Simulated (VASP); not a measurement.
# Y in VASP: single point with PBEsol

Aim: the single point of Y with PBEsol.

All numbers are computed with VASP 6.6.1; they aren't measurements. Logs are shortened: lines on timing, memory, paths and dates and some standing lists are left out, and cuts for length are marked.

### 1 The cell of the first run

The cell holds a sublattice, 1 atom: a = 4.771 Å, b = 4.771 Å, c = 3.536 Å, α = 90.00°, β = 90.00°, γ = 120.00°.

### 2 Single point, PBEsol

File INCAR:

```
ALGO = Normal
EDIFF = 1E-6
ENCUT = 400
GGA = PS
GGA_COMPAT = F
ISIF = 2
ISMEAR = 0
LASPH = T
LCHARG = T
LELF = T
LREAL = F
LVHAR = T
LWAVE = F
NBANDS = 12
NELM = 120
PREC = Accurate
SIGMA = 0.1
```

File KPOINTS:

```
k-points
0
Gamma
  9 9 10
```

File POSCAR:

```
Y
1.0
    4.7710000000      0.0000000000      0.0000000000
   -2.3855000000      4.1318072015      0.0000000000
    0.0000000000      0.0000000000      3.5360000000
Y
1
Direct
    0.0000000000      0.0000000000      0.0000000000
```

Potentials or basis: VASP PAW PBE potentials, release 64 (Y_sv).

Command:

```
cat potpaw_PBE.64/Y_sv/POTCAR > POTCAR
mpirun -np 1 vasp_std > vasp.out
```

OUTCAR:

```text
EDIFF = 1E-6
   ENCUT = 400
   GGA = PS
   ISIF = 2
   ISMEAR = 0
   LASPH = T
   LREAL = F
   NELM = 120
   PREC = Accurate

 ion  position               nearest neighbor table
   1  0.000  0.000  0.000-

  LATTYP: Found a hexagonal cell.
 ALAT       =     4.7710000000
 C/A-ratio  =     0.7411444142

  Lattice vectors:

 A1 = (   4.7710000000,   0.0000000000,   0.0000000000)
 A2 = (  -2.3855000000,   4.1318072015,   0.0000000000)
 A3 = (   0.0000000000,   0.0000000000,   3.5360000000)

Analysis of symmetry for initial positions (statically):
=====================================================================
 Subroutine PRICEL returns:
 Original cell was already a primitive cell.

 Routine SETGRP: Setting up the symmetry group for a
 hexagonal supercell.

 Subroutine GETGRP returns: Found 24 space group operations
 (whereof 24 operations were pure point group operations)
 out of a pool of 24 trial point group operations.

The static configuration has the point symmetry D_6h.

Analysis of symmetry for dynamics (positions and initial velocities):
=====================================================================
 Subroutine PRICEL returns:
 Original cell was already a primitive cell.

 Routine SETGRP: Setting up the symmetry group for a
 hexagonal supercell.

 Subroutine GETGRP returns: Found 24 space group operations
 (whereof 24 operations were pure point group operations)
 out of a pool of 24 trial point group operations.

The dynamic configuration has the point symmetry D_6h.

 Subroutine INISYM returns: Found 24 space group operations
 (whereof 24 operations are pure point group operations),
 and found     1 'primitive' translations

----------------------------------------------------------------------------------------

                                     Primitive cell

  volume of cell :      69.7046

  direct lattice vectors                    reciprocal lattice vectors
     4.771000000  0.000000000  0.000000000     0.209599665  0.121012423  0.000000000
    -2.385500000  4.131807202  0.000000000     0.000000000  0.242024846  0.000000000
     0.000000000  0.000000000  3.536000000     0.000000000  0.000000000  0.282805430

  length of vectors
     4.771000000  4.771000000  3.536000000     0.242024846  0.242024846  0.282805430

  position of ions in fractional coordinates (direct lattice)
     0.000000000  0.000000000  0.000000000

  ion indices of the primitive-cell ions
   primitive index   ion index
                 1           1

----------------------------------------------------------------------------------------

 KPOINTS: k-points

Automatic generation of k-mesh.
 Grid dimensions read from file:
 generate k-points for:    9    9   10

 Generating k-lattice:

  Cartesian coordinates                     Fractional coordinates (reciprocal lattice)
     0.023288852  0.013445825  0.000000000     0.111111111  0.000000000  0.000000000
     0.000000000  0.026891650  0.000000000     0.000000000  0.111111111  0.000000000
     0.000000000  0.000000000  0.028280543     0.000000000  0.000000000  0.100000000

  Length of vectors
     0.026891650  0.026891650  0.028280543

  Shift w.r.t. Gamma in fractional coordinates (k-lattice)
     0.000000000  0.000000000  0.000000000

 Subroutine IBZKPT returns following result:
 ===========================================

 Found     72 irreducible k-points:

 Following reciprocal coordinates:
            Coordinates               Weight
  0.000000  0.000000  0.000000      1.000000
  0.111111 -0.000000  0.000000      6.000000
  0.222222  0.000000  0.000000      6.000000
  0.333333 -0.000000  0.000000      6.000000
  0.444444  0.000000  0.000000      6.000000
  0.111111  0.111111  0.000000      6.000000
[... 16 lines left out ...]
  0.333333  0.222222  0.100000     24.000000
  0.333333  0.333333  0.100000      4.000000
 [... further k-points ...]
   k-points           NKPTS =     72   k-points in BZ     NKDIM =     72   number of bands    NBANDS=     12
   number of dos      NEDOS =    301   number of ions     NIONS =      1
   total plane-waves  NPLWV =  24576
   dimension x,y,z NGX =    32 NGY =   32 NGZ =   24
   dimension x,y,z NGXF=    64 NGYF=   64 NGZF=   48
   ions per type =               1
   NGX,Y,Z   is equivalent  to a cutoff of  11.15, 11.15, 11.28 a.u.
   NGXF,Y,Z  is equivalent  to a cutoff of  22.30, 22.30, 22.57 a.u.
 SYSTEM =  unknown system
   PREC   = accura    normal or accurate (medium, high low for compatibility)
   ISTART =      0    job   : 0-new  1-cont  2-samecut
   ICHARG =      2    charge: 1-file 2-atom 10-const
   ISPIN  =      1    spin polarized calculation?
   LNONCOLLINEAR =      F non collinear calculations
   LSORBIT =      F    spin-orbit coupling
   LASPH  =      T    aspherical Exc in radial PAW
   ENCUT  =  400.0 eV  29.40 Ry    5.42 a.u.   7.78  7.78  5.77*2*pi/ulx,y,z
   NELM   =    120;   NELMIN=  2; NELMDL= -5     # of ELM steps
   EDIFF  = 0.1E-05   stopping-criterion for ELM
   LREAL  =      F    real-space projection
   EDIFFG = 0.1E-04   stopping-criterion for IOM
   NSW    =      0    number of steps for IOM
   IBRION =     -1    ionic relax: 0-MD 1-quasi-New 2-CG
   NFREE  =      0    steps in history (QN), initial steepest desc. (CG)
   ISIF   =      2    stress and relaxation
   ISYM   =      2    0-nonsym 1-usesym 2-fastsym
   POTIM  = 0.5000    time-step for ionic-motion
   TEBEG  =    0.0;   TEEND  =   0.0 temperature during run
   PSTRESS=    0.0 pullay stress
   NELECT =      11.0000    total number of electrons
   NUPDOWN=      -1.0000    fix difference up-down
   EMIN   =  10.00;   EMAX   =-10.00  energy-range for DOS
   EFERMI =   0.00;   METHOD = LEGACY
   ISMEAR =     0;   SIGMA  =   0.10  broadening in eV -4-tet -1-fermi 0-gaus
   EFERMI_NEDOS =   21; number of points for ismear=-14 and -15
   IALGO  =     38    algorithm
   IMIX   =      4    mixing-type and parameters
     AMIX     =   0.40;   BMIX     =  1.00
     AMIX_MAG =   1.60;   BMIX_MAG =  1.00
  volume/ion in A,a.u.               =      69.70       470.39
  Fermi-wavevector in a.u.,A,eV,Ry     =   0.884678  1.671799 10.648666  0.782655
  Thomas-Fermi vector in A             =   2.005610
   LORBIT       =      0    0 simple, 1 ext, 2 COOP (PROOUT), +10 PAW based schemes
   GGA     = PS    functional components
   LHFCALC =     F    Hartree Fock is set to
   AEXX    =    0.0000 exact exchange contribution
   IVDW    =     0    specifies the selected vdW correction
   LEPSILON=     F    determine dielectric tensor
   LRPA    =     F    only Hartree local field effects (RPA)
 non-spin polarized calculation
 Gauss-broadening in eV      SIGMA  =   0.10
  energy-cutoff  :      400.00
  volume of cell :       69.70
 maximum number of plane-waves:      1283
 NGX is ok and might be reduce to    32

 number of electron      11.0000000 magnetization

 Free energy of the ion-electron system (eV)
  ---------------------------------------------------
  ext. energy  EPLUGINS =         0.00000000
  ---------------------------------------------------
  free energy    TOTEN  =        -4.79592703 eV

  energy without entropy =       -4.78255013  energy(sigma->0) =       -4.78923858

 E-fermi :   0.0073     XC(G=0):  -6.9080

 val. band max:       -0.0100399961   @ k =   0.3333   0.3333   0.3000
 cond. band min:       0.0100688160   @ k =   0.3333   0.1111   0.0000
 fundamental gap:      0.0201088120
 Fermi energy:         0.0072741059

 k-point     1 :       0.0000    0.0000    0.0000
  band No.  band energies     occupation
      1     -44.2625      2.00000
      2     -24.2427      2.00000
      3     -24.2427      2.00000
      4     -23.8520      2.00000
      5      -3.2055      2.00000
      6      -0.2991      1.99999
      7       0.8290      0.00000
      8       0.8290      0.00000
      9       2.8682      0.00000
     10       2.8682      0.00000
     11       5.9270      0.00000
     12       5.9270      0.00000

 k-point     2 :       0.1111   -0.0000    0.0000
  band No.  band energies     occupation
      1     -44.2624      2.00000
      2     -24.2446      2.00000
      3     -24.2432      2.00000
      4     -23.8519      2.00000
      5      -3.0895      2.00000
      6      -0.2873      1.99997
      7       0.7179      0.00000
      8       0.9166      0.00000
      9       2.8292      0.00000
     10       2.8603      0.00000
     11       5.2687      0.00000
     12       5.6781      0.00000

 k-point     3 :       0.2222    0.0000    0.0000
  band No.  band energies     occupation
      1     -44.2623      2.00000
      2     -24.2492      2.00000
      3     -24.2444      2.00000
      4     -23.8516      2.00000
      5      -2.7578      2.00000
      6      -0.2610      1.99985
      7       0.4572      0.00000
      8       1.1668      0.00000
      9       2.7352      0.00000
     10       2.8403      0.00000
     11       4.0318      0.00000
     12       5.0924      0.00000
[... 286 lines left out ...]
 k-point    23 :       0.3333    0.2222    0.1000
  band No.  band energies     occupation
      1     -44.2597      2.00000
      2     -24.2532      2.00000
      3     -24.2476      2.00000
      4     -23.8808      2.00000
      5      -1.3755      2.00000
      6      -0.1751      1.99010
      7      -0.0486      1.57068
      8       1.7763      0.00000
      9       2.0255      0.00000
     10       2.2496      0.00000
     11       2.7732      0.00000
     12       3.6735      0.00000

 k-point    24 :       0.3333    0.3333    0.1000
  band No.  band energies     occupation
      1     -44.2597      2.00000
      2     -24.2510      2.00000
      3     -24.2510      2.00000
      4     -23.8807      2.00000
      5      -1.1706      2.00000
      6      -0.1526      1.97627
      7      -0.1526      1.97627
      8       1.5997      0.00000
      9       2.1301      0.00000
     10       2.1301      0.00000
     11       3.1330      0.00000
     12       3.1330      0.00000

 [... further k-points ...]

------------------------ aborting loop because EDIFF is reached ----------------------------------------

  FORCE on cell =-STRESS in cart. coord.  units (eV):
  Direction    XX          YY          ZZ          XY          YZ          ZX
  --------------------------------------------------------------------------------------
  -------------------------------------------------------------------------------------
  Total       -2.9024042     -2.9024042     -2.3671471      0.0000000      0.0000000      0.0000000
  in kB      -66.7124296    -66.7124296    -54.4094214      0.0000000      0.0000000      0.0000000
  external PRESSURE =     -62.6114269 kB  Pullay stress =       0.0000000 kB

 VOLUME and BASIS-vectors are now :
 -----------------------------------------------------------------------------
  energy-cutoff  :      400.00
  volume of cell :       69.70
      direct lattice vectors                 reciprocal lattice vectors
     4.771000000  0.000000000  0.000000000     0.209599665  0.121012423  0.000000000
    -2.385500000  4.131807202  0.000000000     0.000000000  0.242024846  0.000000000
     0.000000000  0.000000000  3.536000000     0.000000000  0.000000000  0.282805430

 POSITION                                       TOTAL-FORCE (eV/Angst)
 -----------------------------------------------------------------------------------
      0.00000      0.00000      0.00000         0.000000      0.000000      0.000000
 -----------------------------------------------------------------------------------
    total drift:                                0.000000      0.000000      0.000000

  FREE ENERGIE OF THE ION-ELECTRON SYSTEM (eV)
  ---------------------------------------------------
  free  energy   TOTEN  =        -4.7959270274 eV

  energy  without entropy=       -4.7825501303  energy(sigma->0) =       -4.78923858
```

Run time: 22 s. Hardware: 1 thread of Intel Xeon (Emerald Rapids), shared host; peak memory 0.2 GiB.

Results:

- Free energy: -4.7959 eV
- Pressure: -6.3 GPa
- Band gap on the k mesh: zero (an odd number of electrons rules out a gap without spin polarisation)

Caveat: the PAW data sets were made with another functional, which shifts forces and pressure a little.

The gap in the log of VASP goes by the Fermi energy; the results here count the filled bands.